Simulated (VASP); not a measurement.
# CoO (Fm-3m) in VASP: a series of runs, part 2 of 2

VASP 6.6.1. Earlier steps stand in the parts before.

## Step 4: Single point, PBE

This run uses another cell than the first one, of 9.68 Å³/atom.

INCAR reads:

```
PREC = Accurate
ENCUT = 600
EDIFF = 1E-6
ISMEAR = 0
SIGMA = 0.1
LREAL = False
LASPH = True
NELM = 120
ALGO = Normal
ISIF = 2
LWAVE = False
LCHARG = False
GGA = PE
NBANDS = 14
GGA_COMPAT = False
```

KPOINTS reads:

```
regular mesh
0
Gamma
  8 8 8
```

POSCAR reads:

```
CoO
1.0
    0.0000000000      2.1315000000      2.1315000000
    2.1315000000      0.0000000000      2.1315000000
    2.1315000000      2.1315000000      0.0000000000
Co O
1 1
Direct
    0.0000000000      0.0000000000      0.0000000000
    0.5000000000      0.5000000000      0.5000000000
```

Potentials or basis: VASP PAW PBE potentials, release 64 (Co, O).

Run with:

```
$ cat potpaw_PBE.64/Co/POTCAR potpaw_PBE.64/O/POTCAR > POTCAR
$ mpirun -np 1 vasp_std > vasp.out
```

OUTCAR:

```text
PREC = Accurate
   ENCUT = 600
   EDIFF = 1E-6
   ISMEAR = 0
   LREAL = False
   LASPH = True
   NELM = 120
   ISIF = 2
   GGA = PE

 ion  position               nearest neighbor table
   1  0.000  0.000  0.000-   2 2.13   2 2.13   2 2.13   2 2.13   2 2.13   2 2.13
   2  0.500  0.500  0.500-   1 2.13   1 2.13   1 2.13   1 2.13   1 2.13   1 2.13

  LATTYP: Found a face centered cubic cell.
 ALAT       =     4.2630000000

  Lattice vectors:

 A1 = (   0.0000000000,   2.1315000000,   2.1315000000)
 A2 = (   2.1315000000,   0.0000000000,   2.1315000000)
 A3 = (   2.1315000000,   2.1315000000,   0.0000000000)

Analysis of symmetry for initial positions (statically):
=====================================================================
 Subroutine PRICEL returns:
 Original cell was already a primitive cell.

 Routine SETGRP: Setting up the symmetry group for a
 face centered cubic supercell.

 Subroutine GETGRP returns: Found 48 space group operations
 (whereof 48 operations were pure point group operations)
 out of a pool of 48 trial point group operations.

The static configuration has the point symmetry O_h .

Analysis of symmetry for dynamics (positions and initial velocities):
=====================================================================
 Subroutine PRICEL returns:
 Original cell was already a primitive cell.

 Routine SETGRP: Setting up the symmetry group for a
 face centered cubic supercell.

 Subroutine GETGRP returns: Found 48 space group operations
 (whereof 48 operations were pure point group operations)
 out of a pool of 48 trial point group operations.

The dynamic configuration has the point symmetry O_h .

 Subroutine INISYM returns: Found 48 space group operations
 (whereof 48 operations are pure point group operations),
 and found     1 'primitive' translations

----------------------------------------------------------------------------------------

                                     Primitive cell

  volume of cell :      19.3681

  direct lattice vectors                    reciprocal lattice vectors
[... 118 lines left out ...]
 non-spin polarized calculation
 Gauss-broadening in eV      SIGMA  =   0.10
  energy-cutoff  :      600.00
  volume of cell :       19.37
 maximum number of plane-waves:       660
   NGX = 13   NGY = 13   NGZ = 13

 number of electron      15.0000008 magnetization

 Free energy of the ion-electron system (eV)
  ---------------------------------------------------
  ext. energy  EPLUGINS =         0.00000000
  ---------------------------------------------------
  free energy    TOTEN  =       -12.58524253 eV

  energy without entropy =      -12.56812844  energy(sigma->0) =      -12.57668548

 E-fermi :   7.6769     XC(G=0): -12.4049

 val. band max:        7.6582074885   @ k =  -0.2500   0.3750   0.1250
 cond. band min:       7.6814801466   @ k =  -0.3750   0.3750   0.1250
 fundamental gap:      0.0232726581
 Fermi energy:         7.6768714083

 k-point     1 :       0.0000    0.0000    0.0000
  band No.  band energies     occupation
      1     -12.6120      2.00000
      2       4.3804      2.00000
      3       4.3804      2.00000
      4       4.3804      2.00000
      5       6.3286      2.00000
      6       6.3286      2.00000
      7       6.3286      2.00000
      8       6.6965      2.00000
      9       6.6965      2.00000
     10       9.0041      0.00000
     11      24.7446      0.00000
     12      26.3363      0.00000
     13      26.3363      0.00000
     14      26.3363      0.00000
[... 377 lines left out ...]
      1     -11.3838      2.00000
      2       0.4764      2.00000
      3       2.0291      2.00000
      4       2.4411      2.00000
      5       6.9747      2.00000
      6       7.1256      2.00000
      7       7.4457      1.99892
      8       8.2349      0.00000
      9       8.8015      0.00000
     10      15.2605      0.00000
     11      16.8510      0.00000
     12      19.2300      0.00000
     13      22.1501      0.00000
     14      29.0941      0.00000

 [... further k-points ...]

------------------------ aborting loop because EDIFF is reached ----------------------------------------

  FORCE on cell =-STRESS in cart. coord.  units (eV):
  Direction    XX          YY          ZZ          XY          YZ          ZX
  --------------------------------------------------------------------------------------
  -------------------------------------------------------------------------------------
  Total       -2.4586543     -2.4586543     -2.4586543      0.0000000      0.0000000     -0.0000000
  in kB     -203.3864624   -203.3864624   -203.3864624      0.0000000      0.0000000     -0.0000000
  external PRESSURE =    -203.3864624 kB  Pullay stress =       0.0000000 kB

 VOLUME and BASIS-vectors are now :
 -----------------------------------------------------------------------------
  energy-cutoff  :      600.00
  volume of cell :       19.37
      direct lattice vectors                 reciprocal lattice vectors
     0.000000000  2.131500000  2.131500000    -0.234576589  0.234576589  0.234576589
     2.131500000  0.000000000  2.131500000     0.234576589 -0.234576589  0.234576589
     2.131500000  2.131500000  0.000000000     0.234576589  0.234576589 -0.234576589

 POSITION                                       TOTAL-FORCE (eV/Angst)
 -----------------------------------------------------------------------------------
      0.00000      0.00000      0.00000        -0.000000      0.000000      0.000000
      2.13150      2.13150      2.13150         0.000000     -0.000000     -0.000000
 -----------------------------------------------------------------------------------
    total drift:                                0.000000     -0.000000     -0.000000

  FREE ENERGIE OF THE ION-ELECTRON SYSTEM (eV)
  ---------------------------------------------------
  free  energy   TOTEN  =       -12.5852425305 eV

  energy  without entropy=      -12.5681284371  energy(sigma->0) =      -12.57668548
```

Wall time 7.9 s (1 thread of Intel Xeon 8481C, shared host); peak memory 0.14 GiB.

Results:

* Free energy: -12.5852 eV
* Pressure: -20.3 GPa
* Band gap on the k mesh: zero (an odd number of electrons rules out a gap without spin polarisation)

Caveat: the cell stands under tension; an odd number of electrons without spin polarisation forces a metal; a magnetic or distorted state may lie lower; the run has no spin polarisation; semilocal functionals often make such compounds metallic where correlation or magnetic order opens a gap, which also shifts bond lengths. With open d or f shells a metallic result of PBE can be an artefact of self-interaction; +U or a hybrid may open a gap.

## Step 5: Single point, PBE

INCAR reads:

```
SYSTEM = CoO
  ALGO = Normal
  EDIFF = 1E-6
  ENCUT = 600
  GGA = PE
  GGA_COMPAT = .False.
  ISIF = 2
  ISMEAR = 0
  LASPH = .True.
  LCHARG = .False.
  LREAL = .False.
  LWAVE = .False.
  NBANDS = 14
  NELM = 120
  PREC = Accurate
  SIGMA = 0.1
```

KPOINTS reads:

```
k-points
0
Gamma
  18 18 18
  0 0 0
```

POSCAR reads:

```
CoO
1.0
    0.0000000000      2.0510891360      2.0510891360
    2.0510891360      0.0000000000      2.0510891360
    2.0510891360      2.0510891360      0.0000000000
Co O
1 1
Direct
    0.0000000000      0.0000000000      0.0000000000
    0.5000000000      0.5000000000      0.5000000000
```

Potentials or basis: VASP PAW PBE potentials, release 64 (Co, O).

Run with:

```
$ cat potpaw_PBE.64/Co/POTCAR potpaw_PBE.64/O/POTCAR > POTCAR
$ mpirun -np 1 vasp_std > vasp.out
```

OUTCAR:

```text
SYSTEM = CoO
   EDIFF = 1E-6
   ENCUT = 600
   GGA = PE
   ISIF = 2
   ISMEAR = 0
   LASPH = .True.
   LREAL = .False.
   NELM = 120
   PREC = Accurate

 ion  position               nearest neighbor table
   1  0.000  0.000  0.000-   2 2.05   2 2.05   2 2.05   2 2.05   2 2.05   2 2.05
   2  0.500  0.500  0.500-   1 2.05   1 2.05   1 2.05   1 2.05   1 2.05   1 2.05

  LATTYP: Found a face centered cubic cell.
 ALAT       =     4.1021782720

  Lattice vectors:

[... 596 lines left out ...]

  FORCE on cell =-STRESS in cart. coord.  units (eV):
  Direction    XX          YY          ZZ          XY          YZ          ZX
  --------------------------------------------------------------------------------------
  -------------------------------------------------------------------------------------
  Total       -0.0198271     -0.0198271     -0.0198271      0.0000000      0.0000000     -0.0000000
  in kB       -1.8407178     -1.8407178     -1.8407178      0.0000000      0.0000000     -0.0000000
  external PRESSURE =      -1.8407178 kB  Pullay stress =       0.0000000 kB

 VOLUME and BASIS-vectors are now :
 -----------------------------------------------------------------------------
  energy-cutoff  :      600.00
  volume of cell :       17.26
      direct lattice vectors                 reciprocal lattice vectors
     0.000000000  2.051089136  2.051089136    -0.243772926  0.243772926  0.243772926
     2.051089136  0.000000000  2.051089136     0.243772926 -0.243772926  0.243772926
     2.051089136  2.051089136  0.000000000     0.243772926  0.243772926 -0.243772926

 POSITION                                       TOTAL-FORCE (eV/Angst)
 -----------------------------------------------------------------------------------
      0.00000      0.00000      0.00000         0.000000      0.000000      0.000000
      2.05109      2.05109      2.05109        -0.000000     -0.000000     -0.000000
 -----------------------------------------------------------------------------------
    total drift:                                0.000000     -0.000000     -0.000000

  FREE ENERGIE OF THE ION-ELECTRON SYSTEM (eV)
  ---------------------------------------------------
  free  energy   TOTEN  =       -12.7237160757 eV

  energy  without entropy=      -12.7111981034  energy(sigma->0) =      -12.71745709
```

Run time: 63 s. Hardware: 1 thread of Intel Xeon 8481C, shared host; peak memory 0.19 GiB.

What came out:

```yaml
Free_energy: -12.7237 eV
Pressure: -0.2 GPa
Band_gap_on_the_k_mesh: zero (an odd number of electrons rules out a gap without spin polarisation)
```

Levels at points of the mesh, in eV from the Fermi level:
| k point | band 6 | band 7 | band 8 | band 9 | band 10 | band 11 |
| --- | --- | --- | --- | --- | --- | --- |
| (0.00, 0.00, 0.00) | -1.71 | -1.71 | -1.25 | -1.25 | 1.92 | 17.37 |
| (0.50, 0.00, 0.00) | -0.63 | -0.28 | 1.81 | 1.81 | 5.57 | 10.69 |
| (0.50, 0.50, 0.00) | -0.74 | -0.28 | -0.28 | -0.07 | 7.29 | 10.61 |

Caveat: an odd number of electrons without spin polarisation forces a metal; a magnetic or distorted state may lie lower; the run has no spin polarisation; semilocal functionals often make such compounds metallic where correlation or magnetic order opens a gap, which also shifts bond lengths. Spin polarisation is off, so any magnetic state and its effect on volume and gap are missing.

## Step 6: Overview

| task | cell | k mesh | gap on the mesh (eV) | pressure (GPa) | relaxed volume (Å³/atom) |
| --- | --- | --- | --- | --- | --- |
| relaxation of cell and atoms | relaxed from a = 2.900 Å, angles 60.0°, 2 atoms | 18 × 18 × 18 | none | 0.0 | 8.62 |
| relaxation of cell and atoms | relaxed from a = 3.014 Å, angles 60.0°, 2 atoms | 8 × 8 × 8 | none | -0.1 | 8.62 |
| single point | a = 3.014 Å, angles 60.0°, 2 atoms | 8 × 8 × 8 | none | -20.3 | - |
| single point | a = 2.901 Å, angles 60.0°, 2 atoms | 18 × 18 × 18 | none | -0.2 | - |

Alike in all rows: level PBE; potentials or basis VASP PAW PBE potentials, release 64 (Co, O); no spin polarisation; cutoff (eV) 600; smearing gaussian 0.1 eV.

Caveats: an odd number of electrons without spin polarisation forces a metal; a magnetic or distorted state may lie lower; the run has no spin polarisation; semilocal functionals often make such compounds metallic where correlation or magnetic order opens a gap, which also shifts bond lengths; the cell stands under tension (at least some runs).

Absolute energies hang on the potentials; compare differences alone.

The gap in the log of VASP goes by the Fermi energy; the results here count the filled bands.